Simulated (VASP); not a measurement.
# Ca (P6/mmm) in VASP: single point with PBEsol

Aim: the single point of Ca with PBEsol.

All numbers are computed with VASP 6.6.1; they aren't measurements. Logs are shortened: lines on timing, memory, paths and dates and some standing lists are left out, and cuts for length are marked.

## Step 1: The cell of the first run

It takes space group P6/mmm (No. 191, hexagonal). Conventional cell: a = 4.049 Å, b = 4.049 Å, c = 3.571 Å, α = 90.00°, β = 90.00°, γ = 120.00°. Within 4.7 Å of Ca (site symmetry 6/mmm) lie 8 Ca at 3.57 to 4.05 Å.

This isn't the form of Ca at room conditions, which is fcc.

## Step 2: Single point, PBEsol (Ba replaced by Ca, lengths x 0.891, strained)

INCAR

```
SYSTEM = Ca
  ALGO = Normal
  EDIFF = 1E-6
  ENCUT = 500
  GGA = PS
  GGA_COMPAT = .False.
  ISIF = 2
  ISMEAR = 0
  LASPH = .True.
  LCHARG = .False.
  LREAL = .False.
  LWAVE = .False.
  NBANDS = 11
  NELM = 120
  PREC = Accurate
  SIGMA = 0.1
```

KPOINTS

```
k-points
0
Gamma
  6 6 6
  0 0 0
```

POSCAR

```
Ca
1.0
    4.0491449560      0.0000000000      0.0000000000
   -2.0245724781      3.5066623955      0.0000000000
    0.0000000000      0.0000000000      3.5705602893
Ca
1
Direct
    0.0000000000      0.0000000000      0.0000000000
```

Potentials or basis: VASP PAW PBE potentials, release 64 (Ca_sv).

Run with:

```bash
$ cat potpaw_PBE.64/Ca_sv/POTCAR > POTCAR
$ mpirun -np 1 vasp_std > vasp.out
```

OUTCAR:

```text
SYSTEM = Ca
   EDIFF = 1E-6
   ENCUT = 500
   GGA = PS
   ISIF = 2
   ISMEAR = 0
   LASPH = .True.
   LREAL = .False.
   NELM = 120
   PREC = Accurate

 ion  position               nearest neighbor table
   1  0.000  0.000  0.000-

  LATTYP: Found a hexagonal cell.
 ALAT       =     4.0491449560
 C/A-ratio  =     0.8818059931

  Lattice vectors:

 A1 = (   4.0491449560,   0.0000000000,   0.0000000000)
 A2 = (  -2.0245724781,   3.5066623955,   0.0000000000)
 A3 = (   0.0000000000,   0.0000000000,   3.5705602893)

Analysis of symmetry for initial positions (statically):
=====================================================================
 Subroutine PRICEL returns:
 Original cell was already a primitive cell.

 Routine SETGRP: Setting up the symmetry group for a
 hexagonal supercell.

 Subroutine GETGRP returns: Found 24 space group operations
 (whereof 24 operations were pure point group operations)
 out of a pool of 24 trial point group operations.

The static configuration has the point symmetry D_6h.

Analysis of symmetry for dynamics (positions and initial velocities):
=====================================================================
 Subroutine PRICEL returns:
 Original cell was already a primitive cell.

 Routine SETGRP: Setting up the symmetry group for a
 hexagonal supercell.

 Subroutine GETGRP returns: Found 24 space group operations
 (whereof 24 operations were pure point group operations)
 out of a pool of 24 trial point group operations.

The dynamic configuration has the point symmetry D_6h.

 Subroutine INISYM returns: Found 24 space group operations
 (whereof 24 operations are pure point group operations),
 and found     1 'primitive' translations

----------------------------------------------------------------------------------------

                                     Primitive cell

  volume of cell :      50.6983

  direct lattice vectors                    reciprocal lattice vectors
     4.049144956  0.000000000  0.000000000     0.246965720  0.142585725  0.000000000
    -2.024572478  3.506662395  0.000000000     0.000000000  0.285171450  0.000000000
     0.000000000  0.000000000  3.570560289     0.000000000  0.000000000  0.280068090

  length of vectors
     4.049144956  4.049144956  3.570560289     0.285171450  0.285171450  0.280068090

  position of ions in fractional coordinates (direct lattice)
     0.000000000  0.000000000  0.000000000

  ion indices of the primitive-cell ions
   primitive index   ion index
                 1           1

----------------------------------------------------------------------------------------

 KPOINTS: k-points

Automatic generation of k-mesh.
 Grid dimensions read from file:
 generate k-points for:    6    6    6

 Generating k-lattice:

  Cartesian coordinates                     Fractional coordinates (reciprocal lattice)
     0.041160953  0.023764288  0.000000000     0.166666667  0.000000000  0.000000000
     0.000000000  0.047528575  0.000000000     0.000000000  0.166666667  0.000000000
     0.000000000  0.000000000  0.046678015     0.000000000  0.000000000  0.166666667

  Length of vectors
     0.047528575  0.047528575  0.046678015

  Shift w.r.t. Gamma in fractional coordinates (k-lattice)
     0.000000000  0.000000000  0.000000000

 Subroutine IBZKPT returns following result:
 ===========================================

 Found     28 irreducible k-points:

 Following reciprocal coordinates:
            Coordinates               Weight
  0.000000  0.000000  0.000000      1.000000
  0.166667 -0.000000  0.000000      6.000000
  0.333333 -0.000000  0.000000      6.000000
  0.500000 -0.000000  0.000000      3.000000
  0.166667  0.166667  0.000000      6.000000
  0.333333  0.166667  0.000000     12.000000
[... 16 lines left out ...]
  0.166667 -0.000000  0.500000      6.000000
  0.333333 -0.000000  0.500000      6.000000
 [... further k-points ...]
   k-points           NKPTS =     28   k-points in BZ     NKDIM =     28   number of bands    NBANDS=     11
   number of dos      NEDOS =    301   number of ions     NIONS =      1
   total plane-waves  NPLWV =  25200
   dimension x,y,z NGX =    30 NGY =   30 NGZ =   28
   dimension x,y,z NGXF=    60 NGYF=   60 NGZF=   56
   ions per type =               1
   NGX,Y,Z   is equivalent  to a cutoff of  12.32, 12.32, 13.04 a.u.
   NGXF,Y,Z  is equivalent  to a cutoff of  24.63, 24.63, 26.07 a.u.
 SYSTEM =  Ca
   PREC   = accura    normal or accurate (medium, high low for compatibility)
   ISTART =      0    job   : 0-new  1-cont  2-samecut
   ICHARG =      2    charge: 1-file 2-atom 10-const
   ISPIN  =      1    spin polarized calculation?
   LNONCOLLINEAR =      F non collinear calculations
   LSORBIT =      F    spin-orbit coupling
   LASPH  =      T    aspherical Exc in radial PAW
   ENCUT  =  500.0 eV  36.75 Ry    6.06 a.u.   7.38  7.38  6.51*2*pi/ulx,y,z
   NELM   =    120;   NELMIN=  2; NELMDL= -5     # of ELM steps
   EDIFF  = 0.1E-05   stopping-criterion for ELM
   LREAL  =      F    real-space projection
   EDIFFG = 0.1E-04   stopping-criterion for IOM
   NSW    =      0    number of steps for IOM
   IBRION =     -1    ionic relax: 0-MD 1-quasi-New 2-CG
   NFREE  =      0    steps in history (QN), initial steepest desc. (CG)
   ISIF   =      2    stress and relaxation
   ISYM   =      2    0-nonsym 1-usesym 2-fastsym
   POTIM  = 0.5000    time-step for ionic-motion
   TEBEG  =    0.0;   TEEND  =   0.0 temperature during run
   PSTRESS=    0.0 pullay stress
   NELECT =      10.0000    total number of electrons
   NUPDOWN=      -1.0000    fix difference up-down
   EMIN   =  10.00;   EMAX   =-10.00  energy-range for DOS
   EFERMI =   0.00;   METHOD = LEGACY
   ISMEAR =     0;   SIGMA  =   0.10  broadening in eV -4-tet -1-fermi 0-gaus
   EFERMI_NEDOS =   21; number of points for ismear=-14 and -15
   IALGO  =     38    algorithm
   IMIX   =      4    mixing-type and parameters
     AMIX     =   0.40;   BMIX     =  1.00
     AMIX_MAG =   1.60;   BMIX_MAG =  1.00
  volume/ion in A,a.u.               =      50.70       342.13
  Fermi-wavevector in a.u.,A,eV,Ry     =   0.952965  1.800843 12.356026  0.908142
  Thomas-Fermi vector in A             =   2.081576
   LORBIT       =      0    0 simple, 1 ext, 2 COOP (PROOUT), +10 PAW based schemes
   GGA     = PS    functional components
   LHFCALC =     F    Hartree Fock is set to
   AEXX    =    0.0000 exact exchange contribution
   IVDW    =     0    specifies the selected vdW correction
   LEPSILON=     F    determine dielectric tensor
   LRPA    =     F    only Hartree local field effects (RPA)
 non-spin polarized calculation
 Gauss-broadening in eV      SIGMA  =   0.10
  energy-cutoff  :      500.00
  volume of cell :       50.70
 maximum number of plane-waves:      1315
 NGX is ok and might be reduce to    30

 number of electron      10.0000000 magnetization

 Free energy of the ion-electron system (eV)
  ---------------------------------------------------
  ext. energy  EPLUGINS =         0.00000000
  ---------------------------------------------------
  free energy    TOTEN  =        -1.81043685 eV

  energy without entropy =       -1.80362980  energy(sigma->0) =       -1.80703333

 E-fermi :   1.2052     XC(G=0):  -7.2397

 val. band max:        1.1725076126   @ k =   0.5000  -0.0000   0.5000
 cond. band min:       1.2687229035   @ k =   0.3333   0.3333   0.1667
 fundamental gap:      0.0962152909
 Fermi energy:         1.2051526433

 k-point     1 :       0.0000    0.0000    0.0000
  band No.  band energies     occupation
      1     -41.1621      2.00000
      2     -22.1698      2.00000
      3     -22.1698      2.00000
      4     -22.1270      2.00000
      5      -2.4621      2.00000
      6       2.0278      0.00000
      7       3.1844      0.00000
      8       3.1844      0.00000
      9       4.8071      0.00000
     10       4.8071      0.00000
     11       9.3634      0.00000

 k-point     2 :       0.1667   -0.0000    0.0000
  band No.  band energies     occupation
      1     -41.1608      2.00000
      2     -22.1876      2.00000
      3     -22.1741      2.00000
      4     -22.1253      2.00000
      5      -2.0848      2.00000
      6       2.0928      0.00000
      7       2.7569      0.00000
      8       3.4496      0.00000
      9       4.5880      0.00000
     10       4.7708      0.00000
     11       8.0973      0.00000

 k-point     3 :       0.3333   -0.0000    0.0000
  band No.  band energies     occupation
      1     -41.1580      2.00000
      2     -22.2233      2.00000
      3     -22.1828      2.00000
      4     -22.1220      2.00000
      5      -1.0372      2.00000
      6       1.8370      0.00000
      7       2.1547      0.00000
      8       4.1464      0.00000
      9       4.2332      0.00000
     10       4.6995      0.00000
     11       5.9975      0.00000

 k-point     4 :       0.5000   -0.0000    0.0000
  band No.  band energies     occupation
      1     -41.1566      2.00000
      2     -22.2410      2.00000
      3     -22.1872      2.00000
      4     -22.1203      2.00000
      5       0.1341      2.00000
      6       0.8224      2.00000
      7       2.0892      0.00000
      8       4.0835      0.00000
      9       4.6645      0.00000
     10       4.7041      0.00000
     11       5.2608      0.00000
[... 239 lines left out ...]
 k-point    22 :       0.0000    0.0000    0.5000
  band No.  band energies     occupation
      1     -41.1475      2.00000
      2     -22.3018      2.00000
      3     -22.1538      2.00000
      4     -22.1538      2.00000
      5       0.1139      2.00000
      6       0.7814      2.00000
      7       3.5769      0.00000
      8       3.5769      0.00000
      9       3.6172      0.00000
     10       3.6172      0.00000
     11       6.0136      0.00000

 k-point    23 :       0.1667   -0.0000    0.5000
  band No.  band energies     occupation
      1     -41.1462      2.00000
      2     -22.2990      2.00000
      3     -22.1706      2.00000
      4     -22.1579      2.00000
      5       0.5249      2.00000
      6       0.8550      2.00000
      7       3.3309      0.00000
      8       3.5036      0.00000
      9       3.6731      0.00000
     10       3.8279      0.00000
     11       5.9909      0.00000

 k-point    24 :       0.3333   -0.0000    0.5000
  band No.  band energies     occupation
      1     -41.1435      2.00000
      2     -22.2934      2.00000
      3     -22.2041      2.00000
      4     -22.1663      2.00000
      5       1.0456      1.97596
      6       1.5326      0.00000
      7       3.0607      0.00000
      8       3.2928      0.00000
      9       3.6976      0.00000
     10       4.4358      0.00000
     11       5.7980      0.00000

 [... further k-points ...]
[... 5 lines left out ...]
  --------------------------------------------------------------------------------------
  -------------------------------------------------------------------------------------
  Total       -1.0764066     -1.0764066     -0.0378364      0.0000000      0.0000000      0.0000000
  in kB      -34.0167858    -34.0167858     -1.1957134      0.0000000      0.0000000      0.0000000
  external PRESSURE =     -23.0764284 kB  Pullay stress =       0.0000000 kB

 VOLUME and BASIS-vectors are now :
 -----------------------------------------------------------------------------
  energy-cutoff  :      500.00
  volume of cell :       50.70
      direct lattice vectors                 reciprocal lattice vectors
     4.049144956  0.000000000  0.000000000     0.246965720  0.142585725  0.000000000
    -2.024572478  3.506662395  0.000000000     0.000000000  0.285171450  0.000000000
     0.000000000  0.000000000  3.570560289     0.000000000  0.000000000  0.280068090

 POSITION                                       TOTAL-FORCE (eV/Angst)
 -----------------------------------------------------------------------------------
      0.00000      0.00000      0.00000        -0.000000      0.000000      0.000000
 -----------------------------------------------------------------------------------
    total drift:                                0.000000      0.000000     -0.000000

  FREE ENERGIE OF THE ION-ELECTRON SYSTEM (eV)
  ---------------------------------------------------
  free  energy   TOTEN  =        -1.8104368512 eV

  energy  without entropy=       -1.8036298007  energy(sigma->0) =       -1.80703333
```

Run time: 9.9 s. Hardware: 1 thread of Intel Xeon 8481C, shared host; peak memory 0.16 GiB.

Results:

```
Free energy            : -1.8104 eV
Pressure               : -2.3 GPa
Band gap on the k mesh : zero (bands 5 and 6 overlap by 1.06 eV)
```

Caveat: the cell differs from its parent crystal (Ba replaced by Ca, lengths x 0.891, strained); the PAW data sets were made with another functional, which shifts forces and pressure a little.

The gap in the log of VASP goes by the Fermi energy; the results here count the filled bands.